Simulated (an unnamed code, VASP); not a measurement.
## C in VASP and in the unnamed code

Contents of POSCAR:

```
C
1.0
    2.4880133891      0.0000000000      0.0000000000
   -1.2440066945      2.1546827999      0.0000000000
    0.0000000000      0.0000000000      8.1257741910
C
8
Direct
    0.6666666667      0.3333333333      0.8437500000
    0.3333333333      0.6666666667      0.3437500000
    0.6666666667      0.3333333333      0.6562500000
    0.3333333333      0.6666666667      0.1562500000
    0.0000000000      0.0000000000      0.9062500000
    0.0000000000      0.0000000000      0.4062500000
    0.0000000000      0.0000000000      0.5937500000
    0.0000000000      0.0000000000      0.0937500000
```

Contents of INCAR.step1:

```
  PREC = Accurate
  ENCUT = 1430
  ISMEAR = -1
  SIGMA = 0.05
  LREAL = F
  LASPH = T
  NELM = 120
  NBANDS = 26
  GGA = PE
  ALGO = Normal
  EDIFF = 1E-5
  LWAVE = T
  LCHARG = F
  GGA_COMPAT = F
```

Contents of INCAR.step2:

```
  PREC = Accurate
  ENCUT = 1430
  EDIFF = 1E-6
  ISMEAR = -1
  SIGMA = 0.05
  LREAL = F
  LASPH = T
  NELM = 120
  ALGO = Normal
  ISIF = 2
  LWAVE = F
  LCHARG = T
  METAGGA = R2SCAN
  LMIXTAU = T
  IVDW = 12
  VDW_S6 = 1.0
  VDW_S8 = 0.78981345
  VDW_A1 = 0.49484001
  VDW_A2 = 5.73083694
  LELF = T
  LVHAR = T
  NBANDS = 26
  ISTART = 1
  GGA_COMPAT = F
```

Contents of KPOINTS:

```
regular mesh
0
Gamma
  12 12 4
```

The input input.yaml:

```yaml
crystal:
  lattice:
    - [2.4880133891, 0.0, 0.0]
    - [-1.2440066945, 2.1546827999, 0.0]
    - [0.0, 0.0, 8.125774191]
  atoms:
    - { symbol: C, position: [0.6666666667, 0.3333333333, 0.84375] }
    - { symbol: C, position: [0.3333333333, 0.6666666667, 0.34375] }
    - { symbol: C, position: [0.6666666667, 0.3333333333, 0.65625] }
    - { symbol: C, position: [0.3333333333, 0.6666666667, 0.15625] }
    - { symbol: C, position: [0.0, 0.0, 0.90625] }
    - { symbol: C, position: [0.0, 0.0, 0.40625] }
    - { symbol: C, position: [0.0, 0.0, 0.59375] }
    - { symbol: C, position: [0.0, 0.0, 0.09375] }
hamiltonian:
  xc: r2scan
  pseudopotentials: { kind: paw }
  dispersion: d3bj
kpoints:
  mp_grid: { grid: [12, 12, 4] }
scf:
  occupations: { method: fermi_dirac, width: 0.05 }
output:
  forces: true
  stress: true
  eigenvalues: true
  write_density: true
  write_potential: true
  elf: true
  volumetric_format: npy
```

Alike in both runs: task single point; functional r2SCAN; dispersion D3(BJ); k mesh 12 × 12 × 4; occupations fermi-dirac, width 0.05 eV; no spin polarisation.

|  | VASP | unnamed code |
| --- | --- | --- |
| version | VASP 6.6.1 | unnamed code |
| potentials or method | VASP PAW PBE potentials, release 64 (C_h) | unnamed-code PAW |
| plane-wave cutoff (eV) | 1430 | 500 |
| valence electrons in the cell | 32 | 32 |

The unnamed code gave:

- gap on the k mesh at the Fermi level (eV): 4.75
- least direct gap on the mesh (eV): 5.54
- pressure (GPa): 14.8
- traceless stress, the component that is largest in VASP (GPa): 9.69
- rms of the force components (eV/Å): 0.214

Which values does VASP return?

gap on the k mesh at the Fermi level (eV): 4.75; least direct gap on the mesh (eV): 5.54; pressure (GPa): 14.2; traceless stress, the component that is largest in VASP (GPa): 9.71; rms of the force components (eV/Å): 0.214.

VASP's potentials were made for PBE, not for r2SCAN. Atom by atom the forces differ by 0.001 eV/Å (rms over components).

Cost of the runs:

|  | VASP | unnamed code |
| --- | --- | --- |
| wall time | not given | 3.8 s |
| run on | 1 core | 2 threads |
| processor | Intel Xeon Platinum 8488C (Sapphire Rapids) | Arm Neoverse V2 |
| launch command | `mpirun -np 1 vasp_std > vasp.out` | `dft run input.yaml --threads 2 --pin off --max-ram 5120MiB --backend cpu --events-out ev --progress --plain --runs-dir out` |

Each time is that of a single run on a host shared with other jobs, which can slow it. A time includes anything else that the run computed. The unnamed code was a development build. These times show the scale of the cost.
